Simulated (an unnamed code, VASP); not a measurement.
# Two plane-wave programs on TaN

File INCAR:

```
PREC     = Accurate       # precision mode
ENCUT    = 700            # plane-wave cutoff, eV
EDIFF    = 1E-6           # SCF threshold, eV
ISMEAR   = 0              # smearing method
SIGMA    = 0.05           # smearing width, eV
LREAL    = F              # projectors in reciprocal space
LASPH    = T              # aspherical terms in the spheres
NELM     = 200            # most SCF steps
ALGO     = Normal         # electronic algorithm
ISIF     = 2              # what is computed and relaxed
LWAVE    = F              # write WAVECAR
LCHARG   = F              # write CHGCAR
ISPIN    = 2              # spin polarisation
MAGMOM   = 2 2 -2 -2 0 0 0 0 # initial moments
LORBIT   = 11             # projections on sites
LMAXMIX  = 4              # l up to which the mixer works
LDAU     = T              # DFT+U
LDAUTYPE = 1            
LDAUL    = 2 -1           # shell
LDAUU    = 2 0            # U, eV
LDAUJ    = 0.7 0        
LDAUPRINT= 1            
NBANDS   = 50             # bands
GGA_COMPAT= F
```

Contents of KPOINTS:

```
regular mesh
0
Gamma
  7 7 4
```

File POSCAR:

```
TaN
1.0
    3.0480018400      0.0000000000      0.0000000000
   -3.0480018400      5.2792940600      0.0000000000
    0.0000000000      0.0000000000      4.9179997800
Ta N
4 4
Direct
    0.0000000000      0.0000000000      0.0000000000
    0.0000000000      0.0000000000      0.5000000000
    0.0000000000      0.5000000000      0.0000000000
    0.0000000000      0.5000000000      0.5000000000
    0.3333333333      0.3333333334      0.2500000000
    0.6666666667      0.1666666666      0.7500000000
    0.3333333333      0.8333333333      0.2500000000
    0.6666666667      0.6666666666      0.7500000000
```

Input for the unnamed code:

```yaml
crystal:
  lattice:
    - [3.04800184, 0.0, 0.0]
    - [-3.04800184, 5.27929406, 0.0]
    - [0.0, 0.0, 4.91799978]
  atoms:
    - { symbol: Ta, position: [0.0, 0.0, 0.0], spin: 2.0 }
    - { symbol: Ta, position: [0.0, 0.0, 0.5], spin: 2.0 }
    - { symbol: "N", position: [0.3333333333, 0.3333333334, 0.25] }
    - { symbol: "N", position: [0.6666666667, 0.1666666666, 0.75] }
    - { symbol: Ta, position: [0.0, 0.5, 0.0], spin: -2.0 }
    - { symbol: Ta, position: [0.0, 0.5, 0.5], spin: -2.0 }
    - { symbol: "N", position: [0.3333333333, 0.8333333333, 0.25] }
    - { symbol: "N", position: [0.6666666667, 0.6666666666, 0.75] }
basis:
  ecutwfc: 420
  ecutrho_ratio: 4
kpoints:
  mp_grid: { grid: [7, 7, 4] }
hamiltonian:
  xc: lda
  hubbard:
    sites:
      - { site: 0, l: d, u: 2.0, j: 0.7 }
      - { site: 1, l: d, u: 2.0, j: 0.7 }
      - { site: 4, l: d, u: 2.0, j: 0.7 }
      - { site: 5, l: d, u: 2.0, j: 0.7 }
scf:
  occupations: { method: gaussian, width: 0.05 }
  lower_state_search: "off"
  max_iter: 150
output:
  forces: true
  stress: true
  eigenvalues: true
  populations: true
  hubbard:
    sites:
      - { site: 0, l: d }
      - { site: 1, l: d }
      - { site: 4, l: d }
      - { site: 5, l: d }
magnetization:
  spin_polarized: true
```

Alike in both runs: task single point; functional LDA; k mesh 7 × 7 × 4; occupations gaussian, width 0.05 eV; collinear spin; Hubbard terms Ta d U = 2.0 eV, J = 0.7 eV.

|  | VASP | unnamed code |
| --- | --- | --- |
| version | VASP 6.6.1 | unnamed code |
| potentials or method | VASP PAW LDA potentials, release 64 (Ta_sv_GW, N) | scalar-relativistic, plane waves, PAW |
| plane-wave cutoff (eV) | 700 | 420 |
| valence electrons in the cell | 72 | 72 |

```tsv
	VASP	unnamed code	unnamed code less VASP
gap on the k mesh at the Fermi level (eV)	none	none	-
rms of the force components (eV/Å)	0.010	0.010	+0.0004
net moment per atom (μB)	0.00	0.00	0.000
```

LDA's correlation is that of Perdew and Zunger in VASP and of Perdew and Wang (1992) in the unnamed code. The programs project onto different local orbitals, so the same U acts differently, and such runs can settle in different states. A gap of «none» marks a metal or a gap that the smearing closes. The unnamed code's warnings: filled band counts differ across k points, seeded moment not kept.

Spin-orbit coupling is off throughout.

Time and hardware:

|  | unnamed code | VASP |
| --- | --- | --- |
| wall time | 12 s | not given |
| run on | 4 threads | 1 core |
| processor | Arm Neoverse V2 | Intel Xeon 6975P-C (Granite Rapids) |
| launch command | `dft run input.yaml --threads 4 --pin off --max-ram 6144MiB --backend cpu --events-out ev --progress --plain --runs-dir out` | `mpirun -np 1 vasp_std > vasp.out` |

Each time is that of a single run on a host shared with other jobs, which can slow it. A run may also have computed things that aren't shown. The unnamed code was a development build.
